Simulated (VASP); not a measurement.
Wanted: the native input for a VASP 6.6.1 run.

| Quantity | Value |
| --- | --- |
| Task | single point |
| Functional | PBEsol |
| Potentials or basis | VASP PAW PBE potentials, release 64 (Si, N) |
| Cutoff | 520 eV |
| k mesh | 1 × 1 × 1 |
| Occupations | fermi-dirac, width 0.05 eV |
| Spin | no spin polarisation |
| Dipole correction | no |
| Further INCAR settings | LREAL = Auto; ALGO = Normal; EDIFF = 1e-06; NBANDS = 120 |

The structure of Si17N24 (a cell with a defect) lies in POSCAR:

```
Si17N24
1.0
    7.6247150000      0.0000000000      0.0000000000
   -3.8123570000      6.6031970000      0.0000000000
    0.0000000000      0.0000000000      8.7312990000
Si N
17 24
Direct
    0.1751400000      0.7682800000      0.0814900000
    0.1694400000      0.7763500000      0.4131900000
    0.1696200000      0.7587500000      0.7456400000
    0.2302700000      0.4057900000      0.0839600000
    0.2163400000      0.4471800000      0.5045000000
    0.5926200000      0.8237400000      0.0841000000
    0.5951700000      0.8246900000      0.4149800000
    0.5800900000      0.8093200000      0.7481000000
    0.8364700000      0.2354000000      0.2572800000
    0.8188900000      0.2192400000      0.5931600000
    0.8277300000      0.2247100000      0.9188400000
    0.7669700000      0.5928600000      0.2492200000
    0.7622000000      0.5876100000      0.5822200000
    0.7683200000      0.5918200000      0.9166900000
    0.4099300000      0.1806400000      0.2497700000
    0.4107900000      0.1699000000      0.5848700000
    0.4063700000      0.1730100000      0.9173900000
    0.3325300000      0.6664200000      0.0819900000
    0.3315200000      0.6757000000      0.4156800000
    0.3206100000      0.6519300000      0.7175600000
    0.6737500000      0.3343200000      0.2537700000
    0.6689400000      0.3294800000      0.5859700000
    0.6696600000      0.3309800000      0.9222800000
    0.3370100000      0.0284300000      0.0848000000
    0.3354400000      0.0329500000      0.4149200000
    0.3306200000      0.0249900000      0.7512600000
    0.9695600000      0.2951400000      0.0873200000
    0.9730200000      0.3022000000      0.4312400000
    0.9602300000      0.2938600000      0.7538700000
    0.7040100000      0.6727200000      0.0828100000
    0.6992800000      0.6688900000      0.4155400000
    0.6994500000      0.6655400000      0.7501900000
    0.6732500000      0.9710600000      0.2513500000
    0.6648500000      0.9602200000      0.5832700000
    0.6589500000      0.9599100000      0.9148200000
    0.0289200000      0.7022500000      0.2472600000
    0.0248400000      0.7012700000      0.5789500000
    0.0308300000      0.6990700000      0.9148200000
    0.3109200000      0.3373200000      0.2446500000
    0.3211000000      0.3271100000      0.5772800000
    0.3156600000      0.3361300000      0.9277100000
```

These files were run (other wordings do the same):

INCAR

```
SYSTEM = Si17N24
PREC = Accurate
ENCUT = 520
EDIFF = 1E-6
ISMEAR = -1
SIGMA = 0.05
LREAL = Auto
LASPH = .True.
NELM = 120
ALGO = Normal
ISIF = 2
LWAVE = .False.
LCHARG = .False.
GGA = PS
NBANDS = 120
GGA_COMPAT = .False.
```

KPOINTS

```
regular mesh
0
Gamma
  1 1 1
  0 0 0
```

Potentials or basis: VASP PAW PBE potentials, release 64 (Si, N).

Launch:

```console
$ cat potpaw_PBE.64/Si/POTCAR potpaw_PBE.64/N/POTCAR > POTCAR
$ mpirun -np 1 vasp_gam > vasp.out
```

It gave:

```yaml
Pressure: 0.7 GPa
Largest_force: 0.496 eV/Å
```

Caveat: the k points lie up to 0.95 Å⁻¹ apart, too coarse for converged energies, forces and pressures; the PAW data sets were made with another functional, which shifts forces and pressure a little.

Wall time 3.5 min on 1 thread of Intel Xeon 8481C, on a shared host, peak memory 0.51 GiB.
